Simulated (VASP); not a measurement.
# Sr4Sc (P3m1) in VASP: single point with PBE

Aim: the single point of Sr4Sc with PBE.

All numbers are computed with VASP 6.6.1; they aren't measurements. Logs are shortened: lines on timing, memory, paths and dates and some standing lists are left out, and cuts for length are marked.

## Step 1: The cell of the first run

The structure is trigonal, space group P3m1 (No. 156). Conventional cell: a = 8.430 Å, b = 8.430 Å, c = 4.289 Å, α = 90.00°, β = 90.00°, γ = 120.00°. Sr (site symmetry m) has 2 Sc at 3.37 Å and 10 Sr at 3.93 to 4.75 Å within 4.8 Å. Sr (site symmetry 3m) has 14 Sr at 4.29 to 4.75 Å and 3 Sc at 4.87 Å within 5.6 Å. Within 4.4 Å of Sc (site symmetry 3m) lie 6 Sr at 3.37 Å and 2 Sc at 4.29 Å.

The cell was generated, and may not be a known phase.

## Step 2: Single point, PBE

Contents of INCAR:

```
SYSTEM = Sr4Sc
PREC = Accurate ; ENCUT = 500
EDIFF = 1E-6 ; ISMEAR = 0
SIGMA = 0.2 ; LREAL = .FALSE.
LASPH = .TRUE. ; NELM = 120
ALGO = Normal ; ISIF = 2
LWAVE = .FALSE. ; LCHARG = .FALSE.
GGA = PE ; NBANDS = 34
GGA_COMPAT = .FALSE.
```

Contents of KPOINTS:

```
Automatic mesh
0
G
  3 3 3
  0 0 0
```

Contents of POSCAR:

```
Sr4Sc
1.0
    8.4302386863      0.0000000000      0.0000000000
   -4.2151193432      7.3008008623      0.0000000000
    0.0000000000      0.0000000000      4.2892259301
Sr Sc
4 1
Direct
    0.4886394416      0.5113605584      0.6228891663
    0.4886394416      0.9772788832      0.6228891663
    0.0227211168      0.5113605584      0.6228891663
    0.0000000000      0.0000000000      1.1149879778
    0.6666666667      0.3333333333      0.1218866632
```

Potentials or basis: VASP PAW PBE potentials, release 64 (Sr_sv, Sc_sv).

Launch:

```console
cat potpaw_PBE.64/Sr_sv/POTCAR potpaw_PBE.64/Sc_sv/POTCAR > POTCAR
mpirun -np 1 vasp_std > vasp.out
```

OUTCAR:

```text
SYSTEM = Sr4Sc
   PREC = Accurate
   ENCUT = 500
   EDIFF = 1E-6
   ISMEAR = 0
   LREAL = .FALSE.
   LASPH = .TRUE.
   NELM = 120
   ISIF = 2
   GGA = PE

 ion  position               nearest neighbor table
   1  0.489  0.511  0.623-   5 3.37   5 3.37   3 3.93   2 3.93   3 4.50   2 4.50   4 4.72   4 4.72
                             4 4.75   4 4.75
   2  0.489  0.977  0.623-   5 3.37   5 3.37   3 3.93   1 3.93   3 4.50   1 4.50   4 4.72   4 4.72
                             4 4.75   4 4.75
   3  0.023  0.511  0.623-   5 3.37   5 3.37   2 3.93   1 3.93   2 4.50   1 4.50   4 4.72   4 4.72
                             4 4.75   4 4.75
   4  0.000  0.000  0.115-   1 4.72   1 4.72   2 4.72   2 4.72   3 4.72   3 4.72   1 4.75   1 4.75
                             2 4.75   2 4.75   3 4.75   3 4.75
   5  0.667  0.333  0.122-   3 3.37   2 3.37   1 3.37   3 3.37   2 3.37   1 3.37

  LATTYP: Found a hexagonal cell.
 ALAT       =     8.4302386863
 C/A-ratio  =     0.5087905681

  Lattice vectors:

 A1 = (   8.4302386863,   0.0000000000,   0.0000000000)
 A2 = (  -4.2151193432,   7.3008008623,   0.0000000000)
 A3 = (   0.0000000000,   0.0000000000,   4.2892259301)

Analysis of symmetry for initial positions (statically):
=====================================================================
 Subroutine PRICEL returns:
 Original cell was already a primitive cell.

 Routine SETGRP: Setting up the symmetry group for a
 hexagonal supercell.

 Subroutine GETGRP returns: Found  6 space group operations
 (whereof  6 operations were pure point group operations)
 out of a pool of 24 trial point group operations.

The static configuration has the point symmetry C_3v.

Analysis of symmetry for dynamics (positions and initial velocities):
=====================================================================
 Subroutine PRICEL returns:
 Original cell was already a primitive cell.

 Routine SETGRP: Setting up the symmetry group for a
 hexagonal supercell.

 Subroutine GETGRP returns: Found  6 space group operations
 (whereof  6 operations were pure point group operations)
 out of a pool of 24 trial point group operations.

The dynamic configuration has the point symmetry C_3v.

 Subroutine INISYM returns: Found  6 space group operations
 (whereof  6 operations are pure point group operations),
 and found     1 'primitive' translations

----------------------------------------------------------------------------------------

[... 82 lines left out ...]
   EDIFFG = 0.1E-04   stopping-criterion for IOM
   NSW    =      0    number of steps for IOM
   IBRION =     -1    ionic relax: 0-MD 1-quasi-New 2-CG
   NFREE  =      0    steps in history (QN), initial steepest desc. (CG)
   ISIF   =      2    stress and relaxation
   ISYM   =      2    0-nonsym 1-usesym 2-fastsym
   POTIM  = 0.5000    time-step for ionic-motion
   TEBEG  =    0.0;   TEEND  =   0.0 temperature during run
   PSTRESS=    0.0 pullay stress
   NELECT =      51.0000    total number of electrons
   NUPDOWN=      -1.0000    fix difference up-down
   EMIN   =  10.00;   EMAX   =-10.00  energy-range for DOS
   EFERMI =   0.00;   METHOD = LEGACY
   ISMEAR =     0;   SIGMA  =   0.20  broadening in eV -4-tet -1-fermi 0-gaus
   EFERMI_NEDOS =   21; number of points for ismear=-14 and -15
   IALGO  =     38    algorithm
   IMIX   =      4    mixing-type and parameters
     AMIX     =   0.40;   BMIX     =  1.00
     AMIX_MAG =   1.60;   BMIX_MAG =  1.00
  volume/ion in A,a.u.               =      52.80       356.30
  Fermi-wavevector in a.u.,A,eV,Ry     =   0.946386  1.788411 12.186018  0.895647
  Thomas-Fermi vector in A             =   2.074379
   LORBIT       =      0    0 simple, 1 ext, 2 COOP (PROOUT), +10 PAW based schemes
   GGA     = PE    functional components
   LHFCALC =     F    Hartree Fock is set to
   AEXX    =    0.0000 exact exchange contribution
   IVDW    =     0    specifies the selected vdW correction
   LEPSILON=     F    determine dielectric tensor
   LRPA    =     F    only Hartree local field effects (RPA)
 non-spin polarized calculation
 Gauss-broadening in eV      SIGMA  =   0.20
  energy-cutoff  :      500.00
  volume of cell :      263.99
 maximum number of plane-waves:      6724
 NGX is ok and might be reduce to    64

 number of electron      51.0000000 magnetization

 Free energy of the ion-electron system (eV)
  ---------------------------------------------------
  ext. energy  EPLUGINS =         0.00000000
  ---------------------------------------------------
  free energy    TOTEN  =       -10.64618651 eV

  energy without entropy =      -10.50059445  energy(sigma->0) =      -10.57339048

 E-fermi :   1.4029     XC(G=0):  -7.3448

 val. band max:        1.2989930365   @ k =   0.0000   0.0000   0.0000
 cond. band min:       1.4177978632   @ k =   0.3333   0.3333   0.3333
 fundamental gap:      0.1188048268
 Fermi energy:         1.4028905131

 k-point     1 :       0.0000    0.0000    0.0000
  band No.  band energies     occupation
      1     -48.8348      2.00000
      2     -35.5854      2.00000
      3     -34.9717      2.00000
      4     -34.9593      2.00000
      5     -34.9593      2.00000
      6     -27.5195      2.00000
[... 248 lines left out ...]
     33       2.4980      0.00000
     34       2.5273      0.00000

------------------------ aborting loop because EDIFF is reached ----------------------------------------

  FORCE on cell =-STRESS in cart. coord.  units (eV):
  Direction    XX          YY          ZZ          XY          YZ          ZX
  --------------------------------------------------------------------------------------
  -------------------------------------------------------------------------------------
  Total        0.1005726      0.1005726      0.0031669     -0.0000000     -0.0000000      0.0000000
  in kB        0.6103810      0.6103810      0.0192203     -0.0000000     -0.0000000      0.0000000
  external PRESSURE =       0.4133274 kB  Pullay stress =       0.0000000 kB

 VOLUME and BASIS-vectors are now :
 -----------------------------------------------------------------------------
  energy-cutoff  :      500.00
  volume of cell :      263.99
      direct lattice vectors                 reciprocal lattice vectors
     8.430238686  0.000000000  0.000000000     0.118620603  0.068485637  0.000000000
    -4.215119343  7.300800862  0.000000000     0.000000000  0.136971275  0.000000000
     0.000000000  0.000000000  4.289225930     0.000000000  0.000000000  0.233142300

 POSITION                                       TOTAL-FORCE (eV/Angst)
 -----------------------------------------------------------------------------------
      1.96390      3.73334      2.67171        -0.010260      0.005924     -0.011989
     -0.00000      7.13492      2.67171         0.000000     -0.011847     -0.011989
     -1.96390      3.73334      2.67171         0.010260      0.005924     -0.011989
      0.00000      0.00000      0.49321        -0.000000      0.000000      0.019968
      4.21512      2.43360      0.52280        -0.000000     -0.000000      0.015998
 -----------------------------------------------------------------------------------
    total drift:                               -0.000000      0.000000      0.000391

  FREE ENERGIE OF THE ION-ELECTRON SYSTEM (eV)
  ---------------------------------------------------
  free  energy   TOTEN  =       -10.6461865138 eV

  energy  without entropy=      -10.5005944529  energy(sigma->0) =      -10.57339048
```

stdout:

```text
POSCAR found type information on POSCAR SrSc
 POSCAR found :  2 types and       5 ions
 scaLAPACK will be used
 LDA part: xc-table for (Slater+PW92), standard interpolation
 POSCAR, INCAR and KPOINTS ok, starting setup
 FFT: planning ... GRIDC
 FFT: planning ... GRID_SOFT
 FFT: planning ... GRID
 WAVECAR not read
 entering main loop
```

It took 1.8 min on 1 thread of Intel Xeon (Emerald Rapids), shared host; peak memory 0.37 GiB.

What came out:

| Quantity | Value |
| --- | --- |
| Free energy | -10.6462 eV |
| Pressure | 0.0 GPa |
| Largest force | 0.020 eV/Å |
| Band gap on the k mesh | zero (an odd number of electrons rules out a gap without spin polarisation) |

Forces in eV/Å, atoms in the order of the input:
```
Sr  -0.010  0.006 -0.012
Sr   0.000 -0.012 -0.012
Sr   0.010  0.006 -0.012
Sr   0.000  0.000  0.020
Sc   0.000  0.000  0.016
```

Caveat: the k points lie up to 0.49 Å⁻¹ apart, too coarse for converged energies and pressures of a metal.

The gap in the log of VASP goes by the Fermi energy; the results here count the filled bands.